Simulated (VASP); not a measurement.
Set up this calculation in VASP 6.6.1, as the native input.

```
Task                   : relaxation of cell and atoms
Functional             : PBE
Potentials or basis    : VASP PAW PBE potentials, release 64 (Sc_sv, In_d, Te, Se)
Cutoff                 : 600 eV
k mesh                 : 12 × 12 × 4
Occupations            : gaussian, width 0.02 eV
Spin                   : no spin polarisation
Dipole correction      : no
Further INCAR settings : ALGO = Normal; EDIFF = 1e-06; IBRION = 2; EDIFFG = -0.01; NSW = 100; ISIF = 3
```

The structure of ScInTeSe lies in POSCAR:

```
ScInTeSe
1.0
    4.0792046578      0.0000000000      0.0000000000
   -2.0396023289      3.5326948609      0.0000000000
    0.0000000000      0.0000000000      8.7713728171
Sc In Te Se
1 1 1 1
Direct
    0.0000000000      0.0000000000      0.0827427771
    0.6666666667      0.3333333333      0.5428135574
    0.3333333333      0.6666666667      0.2975845127
    0.6666666667      0.3333333333      0.9367591927
```

The cell was generated, and may not be a known phase.

The input as run:

INCAR

```
SYSTEM = ScInTeSe
  PREC = Accurate
  ENCUT = 600
  EDIFF = 1E-6
  ISMEAR = 0
  SIGMA = 0.02
  LREAL = .False.
  LASPH = .True.
  NELM = 80
  ALGO = Normal
  ISIF = 3
  LWAVE = .False.
  LCHARG = .False.
  GGA = PE
  IBRION = 2
  NSW = 100
  EDIFFG = -0.01
```

KPOINTS

```
Automatic mesh
0
Gamma
  12 12 4
  0 0 0
```

Potentials or basis: VASP PAW PBE potentials, release 64 (Sc_sv, In_d, Te, Se).

The run is started by

```sh
$ cat potpaw_PBE.64/Sc_sv/POTCAR potpaw_PBE.64/In_d/POTCAR potpaw_PBE.64/Te/POTCAR potpaw_PBE.64/Se/POTCAR > POTCAR
$ mpirun -np 1 vasp_std > vasp.out
```

Results of the run:

* Relaxed volume: 31.69 Å³/atom
* Relaxed cell: a = 4.083 Å, b = 4.083 Å, c = 8.778 Å, α = 90.00°, β = 90.00°, γ = 120.00°
* Space group after relaxing (to 0.1 Å): P3m1 (No. 156)
* Energy gained by relaxing: 0.0 meV/atom
* Ionic steps: 3
* Pressure after relaxing: 0.0 GPa
* Largest force after relaxing: 0.005 eV/Å
* Band gap on the k mesh: 0.51 eV (least direct gap 1.37 eV)

Caveat: semilocal functionals underestimate gaps, and a narrow one can read as zero; spin-orbit coupling is left out, which moves the levels of the heavy elements.

Run time: 15 min on 1 thread of Intel Xeon 8259CL, on a shared host, peak memory 0.54 GiB.
